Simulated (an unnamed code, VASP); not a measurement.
**One calculation of HC12, two programs**

```
C H
1.0
     4.93116    0.00000    0.00000
     0.00000    4.00987    0.00000
     0.00000    0.00000   21.60142
C H
12 1
Cartesian
  1.2328 1.5145 4.0000
  3.6984 1.5145 4.0000
  0.0000 1.8930 4.6020
  2.4656 1.8930 4.6020
  0.0000 2.6503 5.8068
  2.4656 2.6503 5.8068
  1.2328 3.0089 6.3993
  3.6984 3.0089 6.3993
  1.2328 3.7745 7.6744
  3.6984 3.7745 7.6744
  0.0000 0.0940 8.2014
  2.4656 0.0940 8.2014
  0.8219 2.7672 11.3014
```

Alike in both runs: task single point; functional PBE; dispersion D3(BJ); k mesh 6 × 7 × 1; occupations gaussian, width 0.05 eV; collinear spin.

|  | VASP | unnamed code |
| --- | --- | --- |
| version | VASP 6.6.1 | unnamed code |
| potentials or method | VASP PAW PBE potentials, release 64 (C, H) | scalar-relativistic, plane waves, PAW |
| plane-wave cutoff (eV) | 520 | 420 |
| valence electrons in the cell | 49 | 49 |

|  | VASP | unnamed code | unnamed code less VASP |
| --- | --- | --- | --- |
| gap on the k mesh at the Fermi level (eV) | 0.03 | 0.61 | +0.579 |
| least direct gap on the mesh (eV) | 0.07 | 0.63 | +0.565 |
| rms of the force components (eV/Å) | 0.903 | 1.065 | +0.1625 |
| net moment per atom (μB) | 0.08 | 0.08 | -0.001 |
| size of the moment on the site where the two differ most (μB) | 0.38 | 0.91 | +0.535 |

Site moments also hang on the region over which each program counts them. Atom by atom the forces differ by 0.283 eV/Å (rms over components).

Time and hardware:

- unnamed code: 71 s of wall time on 2 threads of an Arm Neoverse V2, started by `dft run input.yaml --threads 2 --pin off --max-ram 6144MiB --backend cpu --events-out ev --progress --plain --runs-dir out`.

Each run was timed once on a host shared with other jobs, which can slow it. A run may also have computed things that aren't shown. The unnamed code was a development build.
